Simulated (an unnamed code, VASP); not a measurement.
# C6F in VASP and in the unnamed code

```
CELL_PARAMETERS angstrom
4.93269 0.00000 0.00000
-1.23317 8.78588 0.00000
0.00000 0.00000 22.79071
ATOMIC_POSITIONS crystal
C 0.01970 0.07880 0.17551
C 0.51970 0.07880 0.17551
C 0.27463 0.09850 0.20581
C 0.77463 0.09850 0.20581
C 0.28448 0.13790 0.26642
C 0.78448 0.13790 0.26642
C 0.03930 0.15720 0.29594
C 0.53930 0.15720 0.29594
C 0.04968 0.19872 0.35927
C 0.54968 0.19872 0.35927
C 0.30407 0.21631 0.38571
C 0.80407 0.21631 0.38571
F 0.30407 0.12839 0.51735
F 0.30407 0.30423 0.51735
```

Alike in both runs: task single point; functional PBE; k mesh 6 × 3 × 1; occupations gaussian, width 0.1 eV; no spin polarisation.

|  | VASP | unnamed code |
| --- | --- | --- |
| version | VASP 6.6.1 | unnamed code |
| potentials or method | VASP PAW PBE potentials, release 64 (C, F) | scalar-relativistic, plane waves, PAW |
| plane-wave cutoff (eV) | 520 | 420 |
| valence electrons in the cell | 62 | 62 |

VASP gave:

* gap on the k mesh at the Fermi level (eV): 0.09
* least direct gap on the mesh (eV): 0.10
* rms of the force components (eV/Å): 0.916

Question: Estimate the unnamed code's values.

Answer: gap on the k mesh at the Fermi level (eV): 0.09; least direct gap on the mesh (eV): 0.09; rms of the force components (eV/Å): 0.936.

Atom by atom the forces differ by 0.042 eV/Å (rms over components).

Time and hardware:

|  | VASP | unnamed code |
| --- | --- | --- |
| wall time | not given | 137 s |
| run on | 1 core | 1 thread |
| processor | Intel Xeon 8259CL | Arm Neoverse N1 |
| launch command | `mpirun -np 1 vasp_std > vasp.out` | `dft run input.yaml --threads 1 --pin off --max-ram 3072MiB --backend cpu --events-out ev --progress --plain --runs-dir out` |

Each run was timed once on a shared host, so it is rough. A time includes anything else that the run computed. The unnamed code was a development build.
